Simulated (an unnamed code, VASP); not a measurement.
## One calculation of TaTe, two programs

```
Ta Te
1.0
     0.00000    2.87947    2.87947
     2.87947    0.00000    2.87947
     2.87947    2.87947    0.00000
Ta Te
1 1
Direct
  0.50000 0.50000 0.50000
  0.00000 0.00000 0.00000
```

Alike in both runs: task single point; functional r2SCAN; k mesh 10 × 10 × 10; occupations gaussian, width 0.05 eV; collinear spin.

|  | VASP | unnamed code |
| --- | --- | --- |
| version | VASP 6.6.1 | unnamed code |
| potentials or method | VASP PAW PBE potentials, release 64 (Ta_pv, Te) | scalar-relativistic, plane waves, PAW |
| plane-wave cutoff (eV) | 550 | 500 |
| valence electrons in the cell | 17 | 29 |

```tsv
	VASP	unnamed code	unnamed code less VASP
gap on the k mesh at the Fermi level (eV)	none	none	-
pressure (GPa)	0.3	0.0	-0.21
net moment per atom (μB)	1.05	1.05	-0.001
size of the moment on the site where the two differ most (μB)	1.50	1.45	-0.051
```

VASP's potentials were made for PBE, not for r2SCAN. Site moments also hang on the region over which each program counts them. A gap of «none» marks a metal or a gap that the smearing closes. With one functional, cell and mesh, what is left measures potentials, basis and numerics. VASP's potentials hold 17 valence electrons a cell and the unnamed code's 29, so a difference there can come from the potentials and not from the codes. The unnamed code's warnings: stability check not made.

Spin-orbit coupling is off throughout.

Run times:

- unnamed code: 60 s of wall time on 2 threads of an Arm Neoverse V1, started by `dft run input.yaml --threads 2 --pin off --max-ram 2662MiB --backend cpu --events-out ev --progress --plain --runs-dir out`.

Each time is that of a single run on a host shared with other jobs, which can slow it. A run may also have computed things that aren't shown. The unnamed code was a development build. These times show the scale of the cost.
